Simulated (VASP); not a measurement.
Write the native input for VASP 6.6.1 that does the following.

* Task: single point
* Functional: PBE
* Dispersion: D3(BJ)
* Potentials or basis: VASP PAW PBE potentials, release 64 (Si, O)
* Cutoff: 520 eV
* k mesh: 7 × 4 × 1
* Occupations: gaussian, width 0.05 eV
* Spin: collinear spin, ferromagnetic start
* Starting moments: [0.0, 0.0, 0.0, 0.0, 0.0, 0.0, 0.0, 0.0, 2.0] μB
* Dipole correction: yes
* Further INCAR settings: ALGO = Normal; EDIFF = 1e-07; NBANDS = 33

The structure of Si8O lies in POSCAR:

```
Si8O
1.0
    3.8155170162      0.0000000000      0.0000000000
    0.0000000000      6.3129357571      0.0000000000
    0.0000000000      0.0000000000     21.2318711493
Si O
8 1
Direct
    0.0000000000      0.9369021391      0.1883960190
    0.0000000000      0.5630978609      0.1883960190
    0.5000000000      0.4369021391      0.2402729770
    0.5000000000      0.0630978609      0.2402729770
    0.5000000000      0.9332664458      0.3446595289
    0.5000000000      0.5667335542      0.3446595289
    0.0000000000      0.4266292824      0.3877129383
    0.0000000000      0.0733707176      0.3877129383
    0.0000000000      0.4266292824      0.5290099526
```

One way to write it, as run:

INCAR

```
PREC = Accurate ; ENCUT = 520
EDIFF = 1E-7 ; ISMEAR = 0
SIGMA = 0.05 ; LREAL = F
LASPH = T ; NELM = 150
ALGO = Normal ; ISIF = 2
LWAVE = F ; LCHARG = F
ISPIN = 2 ; MAGMOM = 0 0 0 0 0 0 0 0 2
LORBIT = 11 ; LDIPOL = T
IDIPOL = 3 ; DIPOL = 0.5 0.5 0.317
GGA = PE ; IVDW = 12
NBANDS = 33
```

KPOINTS

```
Automatic mesh
0
Gamma
  7 4 1
```

Potentials or basis: VASP PAW PBE potentials, release 64 (Si, O).

The run is started by

```sh
$ cat potpaw_PBE.64/Si/POTCAR potpaw_PBE.64/O/POTCAR > POTCAR
$ mpirun -np 1 vasp_std > vasp.out
```

Results of the run:

```
Largest force                                         : 1.045 eV/Å
Net moment                                            : 1.51 μB per cell
Site moments                                          : Si -0.02, -0.01, -0.00, +0.01 (each value once); O +1.31 μB
Valence electrons inside the program's atomic spheres : Si 1.64, 1.67, 1.70, 1.71, 1.66, 1.69 (each value once); O 4.59
Dispersion energy per atom                            : -0.239 eV
```

It took 13 min on 1 thread of Intel(R) Xeon(R) 6975P-C (Granite Rapids) (shared host), peak memory 0.84 GiB.
